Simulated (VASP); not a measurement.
Runs of VASP 6.6.1 on Cr. The structure is that of space group Im-3m (No. 229), or close to it. The cells are those of the table. 

```csv
task,cell,cutoff (eV),gap on the mesh (eV),pressure (GPa)
single point,"a = 2.466 Å, angles 109.5°, 1 atom",520,none,-1.1
relaxation of cell and atoms,"relaxed from a = 2.468 Å, angles 109.5°, 1 atom",600,none,0.0
single point,"a = 2.498 Å, angles 109.5°, 1 atom",520,none,-9.5
single point,"a = 2.491 Å, angles 109.5°, 1 atom",520,none,-7.6
single point,"a = 2.390 Å, angles 109.5°, 1 atom",520,none,(a)
```

Alike in all rows: level PBE; potentials or basis VASP PAW PBE potentials, release 64 (Cr_pv); no spin polarisation; k mesh 20 × 20 × 20; smearing gaussian 0.1 eV.

Q: Estimate the missing entries.

A: (a) 29.2.

Caveats: the run has no spin polarisation.

A gap of «none» marks levels without a gap at the run's occupations.

Timing: 5 timed runs behind this needed 13 to 26 s of wall time each (median 21 s), on one MPI rank of Intel Xeon 6975P-C (Granite Rapids). The hosts were shared with other jobs.
